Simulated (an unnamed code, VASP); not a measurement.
Given: the input of a run of VASP 6.6.1 on Si2W.

INCAR

```
SYSTEM = Si2W
ALGO = Normal
EDIFF = 1E-6
EDIFFG = -0.01
ENCUT = 600
GGA = PE
IBRION = 2
ISIF = 3
ISMEAR = -1
IVDW = 12
LASPH = .True.
LCHARG = .False.
LREAL = .False.
LWAVE = .False.
NELM = 60
NSW = 60
PREC = Accurate
SIGMA = 0.05
```

KPOINTS

```
k-points
0
Gamma
  7 7 4
  0 0 0
```

Contents of POSCAR:

```
Si2W
1.0
    4.6168523821      0.0000000000      0.0000000000
   -2.3084261911      3.9983114484      0.0000000000
    0.0000000000      0.0000000000      6.6532220000
W Si
3 6
Direct
    0.5000000000      0.0000000000      0.5000000000
    0.5000000000      0.5000000000      0.8333333333
    0.0000000000      0.5000000000      0.1666666667
    0.3272520000      0.1636260000      0.1666666667
    0.8363740000      0.1636260000      0.8333333333
    0.1636260000      0.3272520000      0.5000000000
    0.6727480000      0.8363740000      0.1666666667
    0.1636260000      0.8363740000      0.8333333333
    0.8363740000      0.6727480000      0.5000000000
```

Potentials or basis: VASP PAW PBE potentials, release 64 (W_sv, Si).

The run is started by

```bash
$ cat potpaw_PBE.64/W_sv/POTCAR potpaw_PBE.64/Si/POTCAR > POTCAR
$ mpirun -np 1 vasp_std > vasp.out
```

Translate it to the unnamed code. Potentials there: unnamed-code PAW.

As run (the cutoff follows the program's own potentials):

The input input.yaml:

```yaml
crystal:
  lattice:
    - [4.6168523821, 0.0, 0.0]
    - [-2.3084261911, 3.9983114484, 0.0]
    - [0.0, 0.0, 6.653222]
  atoms:
    - { symbol: W, position: [0.5, 0.0, 0.5] }
    - { symbol: W, position: [0.5, 0.5, 0.8333333333] }
    - { symbol: W, position: [0.0, 0.5, 0.1666666667] }
    - { symbol: Si, position: [0.327252, 0.163626, 0.1666666667] }
    - { symbol: Si, position: [0.836374, 0.163626, 0.8333333333] }
    - { symbol: Si, position: [0.163626, 0.327252, 0.5] }
    - { symbol: Si, position: [0.672748, 0.836374, 0.1666666667] }
    - { symbol: Si, position: [0.163626, 0.836374, 0.8333333333] }
    - { symbol: Si, position: [0.836374, 0.672748, 0.5] }
hamiltonian:
  xc: pbe
  pseudopotentials: { kind: paw }
  dispersion: d3bj
kpoints:
  mp_grid: { grid: [7, 7, 4] }
scf:
  occupations: { method: fermi_dirac, width: 0.05 }
output:
  forces: true
  stress: true
  eigenvalues: true
relax:
  f_tol: 0.01
  max_steps: 40
  cell: { stress_tol: 0.05 }
```

Potentials or basis: unnamed-code PAW.

The run is started by

```console
$ dft run input.yaml --threads 4 --pin off --max-ram 11264MiB --backend cpu --events-out ev --progress --plain --runs-dir out
```

Both were run:

|  | VASP | unnamed code | unnamed code less VASP |
| --- | --- | --- | --- |
| gap on the k mesh at the Fermi level, each at its own relaxed structure (eV) | 0.23 | 0.23 | +0.001 |
| relaxed volume (Å³/atom) | 13.21 | 13.20 | -0.005 |
| relaxed length of the cell vector where the two differ most in proportion (Å) | 6.586 | 6.585 | -0.0008 |

Neither program's run includes spin-orbit coupling. Noted on the unnamed code's run: odd divisions of the mesh miss points on the zone boundary, where band edges often lie, so the gap on the mesh can be too wide; the plane-wave basis is chosen anew once the cell has moved, so the energies of steps on either side of that aren't comparable.

The unnamed code was a development build.
